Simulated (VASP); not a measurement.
# CaF2 (v.bA) (Fm-3m) in VASP: single point with PBE

Aim: the single point of CaF2 (v.bA) with PBE.

All numbers are computed with VASP 6.6.1; they aren't measurements. Logs are shortened: lines on timing, memory, paths and dates and some standing lists are left out, and cuts for length are marked.

### Step 1. The cell of the first run

The structure is cubic, space group Fm-3m (No. 225). The conventional cell has a = 5.511 Å, b = 5.511 Å, c = 5.511 Å, α = 90.00°, β = 90.00°, γ = 90.00°. Within 3.2 Å of Ca (site symmetry m-3m) lie 8 F at 2.39 Å. F (site symmetry -43m) has 4 Ca at 2.39 Å and 6 F at 2.76 Å within 3.2 Å.

### Step 2. Single point, PBE

Input file INCAR:

```
SYSTEM = CaF2
ALGO     = Normal         ! electronic algorithm
EDIFF    = 1E-6           ! SCF threshold, eV
ENCUT    = 600            ! plane-wave cutoff, eV
GGA      = PE             ! functional
GGA_COMPAT= .FALSE.      
ISIF     = 2              ! what is computed and relaxed
ISMEAR   = 0              ! smearing method
LASPH    = .TRUE.         ! aspherical terms in the spheres
LCHARG   = .FALSE.        ! write CHGCAR
LREAL    = .FALSE.        ! projectors in reciprocal space
LWAVE    = .FALSE.        ! write WAVECAR
NBANDS   = 19             ! bands
NELM     = 120            ! most SCF steps
PREC     = Accurate       ! precision mode
SIGMA    = 0.02           ! smearing width, eV
```

Input file KPOINTS:

```
k-points
0
G
  8 8 8
  0 0 0
```

Input file POSCAR:

```
CaF2
1.0
    0.0000000000      2.7555141463      2.7555141463
    2.7555141463      0.0000000000      2.7555141463
    2.7555141463      2.7555141463      0.0000000000
Ca F
1 2
Direct
    0.0000000000      0.0000000000      0.0000000000
    0.2500000000      0.2500000000      0.2500000000
    0.7500000000      0.7500000000      0.7500000000
```

Potentials or basis: VASP PAW PBE potentials, release 64 (Ca_sv, F).

On the command line:

```bash
cat potpaw_PBE.64/Ca_sv/POTCAR potpaw_PBE.64/F/POTCAR > POTCAR
mpirun -np 1 vasp_std > vasp.out
```

OUTCAR:

```text
SYSTEM = CaF2
   EDIFF = 1E-6
   ENCUT = 600
   GGA = PE
   ISIF = 2
   ISMEAR = 0
   LASPH = .TRUE.
   LREAL = .FALSE.
   NELM = 120
   PREC = Accurate

 ion  position               nearest neighbor table
   1  0.000  0.000  0.000-   3 2.39   3 2.39   3 2.39   2 2.39   3 2.39   2 2.39   2 2.39   2 2.39

   2  0.250  0.250  0.250-   1 2.39   1 2.39   1 2.39   1 2.39
   3  0.750  0.750  0.750-   1 2.39   1 2.39   1 2.39   1 2.39

  LATTYP: Found a face centered cubic cell.
 ALAT       =     5.5110282926

  Lattice vectors:

 A1 = (   0.0000000000,   2.7555141463,   2.7555141463)
 A2 = (   2.7555141463,   0.0000000000,   2.7555141463)
 A3 = (   2.7555141463,   2.7555141463,   0.0000000000)

Analysis of symmetry for initial positions (statically):
=====================================================================
 Subroutine PRICEL returns:
 Original cell was already a primitive cell.

 Routine SETGRP: Setting up the symmetry group for a
 face centered cubic supercell.

 Subroutine GETGRP returns: Found 48 space group operations
 (whereof 48 operations were pure point group operations)
 out of a pool of 48 trial point group operations.

The static configuration has the point symmetry O_h .

Analysis of symmetry for dynamics (positions and initial velocities):
=====================================================================
 Subroutine PRICEL returns:
 Original cell was already a primitive cell.

 Routine SETGRP: Setting up the symmetry group for a
 face centered cubic supercell.

 Subroutine GETGRP returns: Found 48 space group operations
 (whereof 48 operations were pure point group operations)
 out of a pool of 48 trial point group operations.

The dynamic configuration has the point symmetry O_h .

 Subroutine INISYM returns: Found 48 space group operations
 (whereof 48 operations are pure point group operations),
 and found     1 'primitive' translations

----------------------------------------------------------------------------------------

                                     Primitive cell

  volume of cell :      41.8445

  direct lattice vectors                    reciprocal lattice vectors
     0.000000000  2.755514146  2.755514146    -0.181454340  0.181454340  0.181454340
     2.755514146  0.000000000  2.755514146     0.181454340 -0.181454340  0.181454340
     2.755514146  2.755514146  0.000000000     0.181454340  0.181454340 -0.181454340

  length of vectors
     3.896885477  3.896885477  3.896885477     0.314288136  0.314288136  0.314288136

  position of ions in fractional coordinates (direct lattice)
     0.000000000  0.000000000  0.000000000
     0.250000000  0.250000000  0.250000000
     0.750000000  0.750000000  0.750000000

  ion indices of the primitive-cell ions
   primitive index   ion index
                 1           1
                 2           2
                 3           3

----------------------------------------------------------------------------------------

 KPOINTS: k-points

Automatic generation of k-mesh.
 Grid dimensions read from file:
 generate k-points for:    8    8    8

 Generating k-lattice:

  Cartesian coordinates                     Fractional coordinates (reciprocal lattice)
    -0.022681792  0.022681792  0.022681792     0.125000000  0.000000000  0.000000000
     0.022681792 -0.022681792  0.022681792     0.000000000  0.125000000  0.000000000
     0.022681792  0.022681792 -0.022681792     0.000000000  0.000000000  0.125000000

  Length of vectors
     0.039286017  0.039286017  0.039286017

  Shift w.r.t. Gamma in fractional coordinates (k-lattice)
     0.000000000  0.000000000  0.000000000

 Subroutine IBZKPT returns following result:
 ===========================================

 Found     29 irreducible k-points:

 Following reciprocal coordinates:
            Coordinates               Weight
  0.000000  0.000000  0.000000      1.000000
  0.125000  0.000000  0.000000      8.000000
  0.250000  0.000000  0.000000      8.000000
  0.375000  0.000000  0.000000      8.000000
  0.500000  0.000000  0.000000      4.000000
  0.125000  0.125000  0.000000      6.000000
[... 16 lines left out ...]
  0.500000  0.250000  0.125000     48.000000
 -0.375000  0.250000  0.125000     24.000000
 [... further k-points ...]
   k-points           NKPTS =     29   k-points in BZ     NKDIM =     29   number of bands    NBANDS=     19
   number of dos      NEDOS =    301   number of ions     NIONS =      3
   total plane-waves  NPLWV =  32768
   dimension x,y,z NGX =    32 NGY =   32 NGZ =   32
   dimension x,y,z NGXF=    64 NGYF=   64 NGZF=   64
   ions per type =               1   2
   NGX,Y,Z   is equivalent  to a cutoff of  13.65, 13.65, 13.65 a.u.
   NGXF,Y,Z  is equivalent  to a cutoff of  27.30, 27.30, 27.30 a.u.
 SYSTEM =  CaF2
   PREC   = accura    normal or accurate (medium, high low for compatibility)
   ISTART =      0    job   : 0-new  1-cont  2-samecut
   ICHARG =      2    charge: 1-file 2-atom 10-const
   ISPIN  =      1    spin polarized calculation?
   LNONCOLLINEAR =      F non collinear calculations
   LSORBIT =      F    spin-orbit coupling
   LASPH  =      T    aspherical Exc in radial PAW
   ENCUT  =  600.0 eV  44.10 Ry    6.64 a.u.   7.78  7.78  7.78*2*pi/ulx,y,z
   NELM   =    120;   NELMIN=  2; NELMDL= -5     # of ELM steps
   EDIFF  = 0.1E-05   stopping-criterion for ELM
   LREAL  =      F    real-space projection
   EDIFFG = 0.1E-04   stopping-criterion for IOM
   NSW    =      0    number of steps for IOM
   IBRION =     -1    ionic relax: 0-MD 1-quasi-New 2-CG
   NFREE  =      0    steps in history (QN), initial steepest desc. (CG)
   ISIF   =      2    stress and relaxation
   ISYM   =      2    0-nonsym 1-usesym 2-fastsym
   POTIM  = 0.5000    time-step for ionic-motion
   TEBEG  =    0.0;   TEEND  =   0.0 temperature during run
   PSTRESS=    0.0 pullay stress
   NELECT =      24.0000    total number of electrons
   NUPDOWN=      -1.0000    fix difference up-down
   EMIN   =  10.00;   EMAX   =-10.00  energy-range for DOS
   EFERMI =   0.00;   METHOD = LEGACY
   ISMEAR =     0;   SIGMA  =   0.02  broadening in eV -4-tet -1-fermi 0-gaus
   EFERMI_NEDOS =   21; number of points for ismear=-14 and -15
   IALGO  =     38    algorithm
   IMIX   =      4    mixing-type and parameters
     AMIX     =   0.40;   BMIX     =  1.00
     AMIX_MAG =   1.60;   BMIX_MAG =  1.00
  volume/ion in A,a.u.               =      13.95        94.13
  Fermi-wavevector in a.u.,A,eV,Ry     =   1.360189  2.570385 25.172332  1.850114
  Thomas-Fermi vector in A             =   2.486873
   LORBIT       =      0    0 simple, 1 ext, 2 COOP (PROOUT), +10 PAW based schemes
   GGA     = PE    functional components
   LHFCALC =     F    Hartree Fock is set to
   AEXX    =    0.0000 exact exchange contribution
   IVDW    =     0    specifies the selected vdW correction
   LEPSILON=     F    determine dielectric tensor
   LRPA    =     F    only Hartree local field effects (RPA)
 non-spin polarized calculation
 Gauss-broadening in eV      SIGMA  =   0.02
  energy-cutoff  :      600.00
  volume of cell :       41.84
 maximum number of plane-waves:      1411
   NGX = 15   NGY = 15   NGZ = 15

 number of electron      24.0000003 magnetization

 Free energy of the ion-electron system (eV)
  ---------------------------------------------------
  ext. energy  EPLUGINS =         0.00000000
  ---------------------------------------------------
  free energy    TOTEN  =       -17.34474713 eV

  energy without entropy =      -17.34474713  energy(sigma->0) =      -17.34474713

 E-fermi :  -0.8895     XC(G=0):  -9.4990

 val. band max:       -1.1124333000   @ k =   0.5000   0.5000   0.0000
 cond. band min:       6.0103420609   @ k =   0.0000   0.0000   0.0000
 fundamental gap:      7.1227753609
 Fermi energy:        -0.8895319913

 k-point     1 :       0.0000    0.0000    0.0000
  band No.  band energies     occupation
      1     -37.2667      2.00000
      2     -20.9822      2.00000
      3     -20.2511      2.00000
      4     -18.2056      2.00000
      5     -18.2056      2.00000
      6     -18.2056      2.00000
[... 11 lines left out ...]
     18       9.9047      0.00000
     19      15.6135      0.00000

 k-point     2 :       0.1250    0.0000    0.0000
  band No.  band energies     occupation
      1     -37.2625      2.00000
      2     -21.0197      2.00000
      3     -20.2878      2.00000
      4     -18.2111      2.00000
      5     -18.2111      2.00000
      6     -18.1400      2.00000
[... 11 lines left out ...]
     18       9.8678      0.00000
     19      14.8927      0.00000

 k-point     3 :       0.2500    0.0000    0.0000
  band No.  band energies     occupation
      1     -37.2524      2.00000
      2     -21.0824      2.00000
      3     -20.4071      2.00000
      4     -18.2242      2.00000
      5     -18.2242      2.00000
      6     -17.9756      2.00000
[... 11 lines left out ...]
     18       9.7786      0.00000
     19      13.6053      0.00000

 k-point     4 :       0.3750    0.0000    0.0000
  band No.  band energies     occupation
      1     -37.2422      2.00000
      2     -21.1047      2.00000
      3     -20.5675      2.00000
      4     -18.2373      2.00000
      5     -18.2373      2.00000
      6     -17.8065      2.00000
[... 11 lines left out ...]
     18       9.6893      0.00000
     19      12.6050      0.00000

 k-point     5 :       0.5000    0.0000    0.0000
  band No.  band energies     occupation
      1     -37.2380      2.00000
      2     -21.0971      2.00000
      3     -20.6501      2.00000
      4     -18.2427      2.00000
      5     -18.2427      2.00000
      6     -17.7359      2.00000
[... 11 lines left out ...]
     18       9.6523      0.00000
     19      12.2932      0.00000

 k-point     6 :       0.1250    0.1250    0.0000
  band No.  band energies     occupation
      1     -37.2611      2.00000
      2     -21.0354      2.00000
      3     -20.2939      2.00000
      4     -18.2192      2.00000
      5     -18.2192      2.00000
      6     -18.1082      2.00000
[... 11 lines left out ...]
     18       9.8454      0.00000
     19      15.2439      0.00000

 k-point     7 :       0.2500    0.1250    0.0000
  band No.  band energies     occupation
      1     -37.2529      2.00000
      2     -21.0927      2.00000
      3     -20.3799      2.00000
      4     -18.2342      2.00000
      5     -18.2141      2.00000
      6     -17.9902      2.00000
[... 11 lines left out ...]
     18       9.8073      0.00000
     19      14.2851      0.00000

 k-point     8 :       0.3750    0.1250    0.0000
  band No.  band energies     occupation
      1     -37.2428      2.00000
      2     -21.1147      2.00000
      3     -20.5462      2.00000
      4     -18.2473      2.00000
      5     -18.1890      2.00000
      6     -17.8536      2.00000
[... 256 lines left out ...]
 k-point    20 :      -0.3750    0.3750    0.0000
  band No.  band energies     occupation
      1     -37.2293      2.00000
      2     -21.1184      2.00000
      3     -20.7764      2.00000
      4     -18.2800      2.00000
      5     -18.0892      2.00000
      6     -17.7317      2.00000
[... 11 lines left out ...]
     18      12.7503      0.00000
     19      13.2437      0.00000

 k-point    21 :       0.5000    0.5000    0.0000
  band No.  band energies     occupation
      1     -37.2285      2.00000
      2     -21.2944      2.00000
      3     -20.5332      2.00000
      4     -18.2979      2.00000
      5     -18.2979      2.00000
      6     -17.5750      2.00000
[... 11 lines left out ...]
     18      11.9087      0.00000
     19      13.4240      0.00000

 k-point    22 :       0.3750    0.2500    0.1250
  band No.  band energies     occupation
      1     -37.2448      2.00000
      2     -21.1267      2.00000
      3     -20.4929      2.00000
      4     -18.2434      2.00000
      5     -18.1835      2.00000
      6     -17.8967      2.00000
[... 11 lines left out ...]
     18       9.9021      0.00000
     19      14.0618      0.00000

 k-point    23 :       0.5000    0.2500    0.1250
  band No.  band energies     occupation
      1     -37.2366      2.00000
      2     -21.0959      2.00000
      3     -20.6843      2.00000
      4     -18.2581      2.00000
      5     -18.0981      2.00000
      6     -17.8359      2.00000
[... 11 lines left out ...]
     18      10.5635      0.00000
     19      13.3546      0.00000

 k-point    24 :      -0.3750    0.2500    0.1250
  band No.  band energies     occupation
      1     -37.2332      2.00000
      2     -21.0323      2.00000
      3     -20.8164      2.00000
      4     -18.2647      2.00000
      5     -18.0546      2.00000
      6     -17.8155      2.00000
[... 11 lines left out ...]
     18      11.2170      0.00000
     19      12.7619      0.00000

 [... further k-points ...]
[... 5 lines left out ...]
  --------------------------------------------------------------------------------------
  -------------------------------------------------------------------------------------
  Total        0.0472879      0.0472879      0.0472879      0.0000000      0.0000000     -0.0000000
  in kB        1.8106007      1.8106007      1.8106007      0.0000000      0.0000000     -0.0000000
  external PRESSURE =       1.8106007 kB  Pullay stress =       0.0000000 kB

 VOLUME and BASIS-vectors are now :
 -----------------------------------------------------------------------------
  energy-cutoff  :      600.00
  volume of cell :       41.84
      direct lattice vectors                 reciprocal lattice vectors
     0.000000000  2.755514146  2.755514146    -0.181454340  0.181454340  0.181454340
     2.755514146  0.000000000  2.755514146     0.181454340 -0.181454340  0.181454340
     2.755514146  2.755514146  0.000000000     0.181454340  0.181454340 -0.181454340

 POSITION                                       TOTAL-FORCE (eV/Angst)
 -----------------------------------------------------------------------------------
      0.00000      0.00000      0.00000        -0.000000      0.000000     -0.000000
      1.37776      1.37776      1.37776         0.000000     -0.000000     -0.000000
      4.13327      4.13327      4.13327         0.000000      0.000000      0.000000
 -----------------------------------------------------------------------------------
    total drift:                                0.000000     -0.000000      0.000000

  FREE ENERGIE OF THE ION-ELECTRON SYSTEM (eV)
  ---------------------------------------------------
  free  energy   TOTEN  =       -17.3447471336 eV

  energy  without entropy=      -17.3447471336  energy(sigma->0) =      -17.34474713
```

It took 14 s on 1 thread of Intel Xeon 6975P-C (Granite Rapids), shared host; peak memory 0.18 GiB.

Results:

| Quantity | Value |
| --- | --- |
| Free energy | -17.3447 eV |
| Pressure | 0.2 GPa |
| Band gap on the k mesh | 7.12 eV, indirect (least direct gap 7.37 eV) |

A k mesh can miss the band edges. A hybrid or GW would open this gap; PBE tends to underestimate it.
